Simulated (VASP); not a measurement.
GeS: single point with r2SCAN

GeS:

```xyz
8
Lattice="10.8256 0.0000 0.0000 0.0000 3.5894 0.0000 0.0000 0.0000 4.5479" Properties=species:S:1:pos:R:3 pbc="T T T"
Ge    1.3876    0.8974    0.6169
Ge    4.0253    2.6921    2.8909
Ge    6.8004    0.8974    1.6570
Ge    9.4381    2.6921    3.9310
S     9.1437    0.8974    2.3347
S     7.0948    2.6921    0.0608
S     3.7309    0.8974    4.4871
S     1.6820    2.6921    2.2132
```

```
Program                : VASP 6.6.1
Task                   : single point
Functional             : r2SCAN
Potentials or basis    : VASP PAW PBE potentials, release 64 (Ge_d, S)
Cutoff                 : 550 eV
k mesh                 : 4 × 8 × 6
Occupations            : fermi-dirac, width 0.02 eV
Spin                   : no spin polarisation
Dipole correction      : no
Further INCAR settings : ALGO = Normal; EDIFF = 1e-06; NBANDS = 50
```

```yaml
Pressure: 0.0 GPa
Largest_force: 0.006 eV/Å
Band_gap_on_the_k_mesh: 1.36 eV
```

Forces on the atoms (eV/Å):
```
Ge  -0.003  0.000 -0.002
Ge   0.003  0.000 -0.002
Ge  -0.003  0.000  0.002
Ge   0.003  0.000  0.002
S    0.000  0.000 -0.006
S    0.000  0.000 -0.006
S    0.000  0.000  0.006
S    0.000  0.000  0.006
```

Levels at points of the mesh, in eV from the valence-band top:
| k point | band 37 | band 38 | band 39 | band 40 | band 41 | band 42 | band 43 | band 44 |
| --- | --- | --- | --- | --- | --- | --- | --- | --- |
| (0.00, 0.00, 0.00) | -1.93 | -1.06 | -0.99 | 0.00 | 1.36 | 2.44 | 2.87 | 3.15 |
| (0.50, 0.00, 0.00) | -2.08 | -2.08 | -0.47 | -0.47 | 2.30 | 2.30 | 2.74 | 2.74 |
| (0.00, 0.50, 0.00) | -1.83 | -1.83 | -1.39 | -1.39 | 1.54 | 1.54 | 1.79 | 1.79 |
| (0.50, 0.50, 0.00) | -1.74 | -1.74 | -1.74 | -1.74 | 1.85 | 1.85 | 1.85 | 1.85 |
| (0.00, 0.00, 0.50) | -1.30 | -1.30 | -0.46 | -0.46 | 2.06 | 2.06 | 2.70 | 2.70 |
| (0.50, 0.00, 0.50) | -1.18 | -1.18 | -0.47 | -0.47 | 2.07 | 2.07 | 2.54 | 2.54 |
| (0.00, 0.50, 0.50) | -2.02 | -2.02 | -1.42 | -1.42 | 3.18 | 3.18 | 3.23 | 3.23 |
| (0.50, 0.50, 0.50) | -1.53 | -1.53 | -1.53 | -1.53 | 3.02 | 3.02 | 3.02 | 3.02 |

Run time: 54 min on 1 thread of Oxide Virtual Turin-like Processor (shared host), peak memory 0.56 GiB.

Caveat: the PAW data sets were made with another functional, which shifts forces and pressure a little. A k mesh can miss the band edges.
